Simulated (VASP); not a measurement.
Write the native input for VASP 6.6.1 that does the following.

```
Task                   : single point
Functional             : PBEsol
Potentials or basis    : VASP PAW PBE potentials, release 64 (Nb_sv)
Cutoff                 : 520 eV
k mesh                 : 22 × 22 × 22
Occupations            : gaussian, width 0.15 eV
Spin                   : no spin polarisation
Dipole correction      : no
Further INCAR settings : ALGO = Fast; EDIFF = 1e-07; NBANDS = 12
```

The structure of Nb lies in POSCAR:

```
Nb
1.0
    0.0000000000      1.8843456462      2.6644647437
    1.8843456462      0.0000000000      2.6644647437
    1.8843456462      1.8843456462      0.0000000000
Nb
1
Direct
    0.0000000000      0.0000000000      0.0000000000
```

This cell differs from its parent crystal: ratio of the length along z to the lengths across it x 1.414, volume and fractional coordinates fixed.

One way to write it, as run:

INCAR

```
SYSTEM = Nb
ALGO = Fast ; EDIFF = 1E-7
ENCUT = 520 ; GGA = PS
ISIF = 2 ; ISMEAR = 0
LASPH = .True. ; LCHARG = .True.
LELF = .True. ; LREAL = .False.
LVHAR = .True. ; LWAVE = .False.
NBANDS = 12 ; NELM = 100
PREC = Accurate ; SIGMA = 0.15
```

KPOINTS

```
k-points
0
Gamma
  22 22 22
  0 0 0
```

Potentials or basis: VASP PAW PBE potentials, release 64 (Nb_sv).

The run is started by

```sh
$ cat potpaw_PBE.64/Nb_sv/POTCAR > POTCAR
$ mpirun -np 1 vasp_std > vasp.out
```

It gave:

- Pressure: -7.6 GPa
- Band gap on the k mesh: zero (an odd number of electrons rules out a gap without spin polarisation)

Caveat: the stress differs along the axes, from -19 to -2 GPa; the PAW data sets were made with another functional, which shifts forces and pressure a little.

Run time: 2.5 min on 1 thread of Intel(R) Xeon(R) Platinum 8488C (Sapphire Rapids) (shared host), peak memory 0.29 GiB.
